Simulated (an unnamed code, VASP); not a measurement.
**MgO: VASP beside the unnamed code**

```
Mg O
1.0
     2.98041    0.00000    0.00000
     0.00000    2.98041    0.00000
     0.00000    0.00000   21.23994
Mg O
3 3
Cartesian
  1.4902 1.4902 4.0000
  0.0000 0.0000 6.1127
  1.4902 1.4902 8.1930
  0.0000 0.0000 4.0000
  1.4902 1.4902 6.1033
  0.0000 0.0000 8.2399
```

Alike in both runs: task single point; functional PBEsol; k mesh 9 × 9 × 1; occupations gaussian, width 0.05 eV; no spin polarisation.

```csv
,VASP,unnamed code
version,VASP 6.6.1,unnamed code
potentials or method,"VASP PAW PBE potentials, release 64 (Mg, O)","scalar-relativistic, plane waves, PAW"
plane-wave cutoff (eV),520,420
valence electrons in the cell,24,48
```

```tsv
	VASP	unnamed code	unnamed code less VASP
gap on the k mesh at the Fermi level (eV)	3.36	3.37	+0.018
least direct gap on the mesh (eV)	3.36	3.37	+0.018
rms of the force components (eV/Å)	0.143	0.138	-0.0057
```

VASP's potentials were made for PBE, not for PBEsol, and the unnamed code warns of the same on its side. The functional is the same, so the differences come from potentials, cutoffs and numerics. VASP's potentials hold 24 valence electrons a cell and the unnamed code's 48, so a difference there can come from the potentials and not from the codes.

How long it took:

|  | VASP | unnamed code |
| --- | --- | --- |
| wall time | not given | 2.9 s |
| run on | 1 core | 1 thread |
| processor | Intel Xeon 8481C | AMD EPYC 9R45 (Zen 5) |
| launch command | `mpirun -np 1 vasp_std > vasp.out` | `dft run input.yaml --threads 1 --pin off --max-ram 3072MiB --backend cpu --events-out ev --progress --plain --runs-dir out` |

Each time is that of a single run on a host shared with other jobs, which can slow it. A time includes anything else that the run computed. The unnamed code was a development build. These times show the scale of the cost.
